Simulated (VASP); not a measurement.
Runs of VASP 6.6.1 on BN. The cell holds a slab with vacuum, 2 atoms: a = 2.554 Å, b = 2.554 Å, c = 15.000 Å, α = 90.00°, β = 90.00°, γ = 120.00°. 

```csv
task,level,cell,k mesh,cutoff (eV),grid for exact exchange (PRECFOCK),screening parameter,gap on the mesh (eV)
single point,HSE06,as given,6 × 6 × 1,520,Normal,0.2079 1/Å,(a)
single point,r2SCAN,as given,6 × 6 × 1,580,-,-,5.25
relaxation of the atoms,PBEsol,atoms relaxed,9 × 9 × 1,520,-,-,4.49
single point,PBEsol,as given,9 × 9 × 1,520,-,-,4.49
```

Alike in all rows: potentials or basis VASP PAW PBE potentials, release 64 (B, N); no spin polarisation; smearing fermi-dirac 0.05 eV.

Task: Estimate the missing entries.

Result: (a) 5.68.

Caveats: some runs use coarse meshes; the relaxation stopped at its first step, so nothing moved (some runs).

A k mesh can miss the band edges.

Cost: 4 timed runs behind this (inputs of 2 atoms) took 12 to 69 s of wall time each, on one MPI rank of Intel Xeon Platinum 8375C (Ice Lake). The hosts were shared with other jobs, which can slow a run.
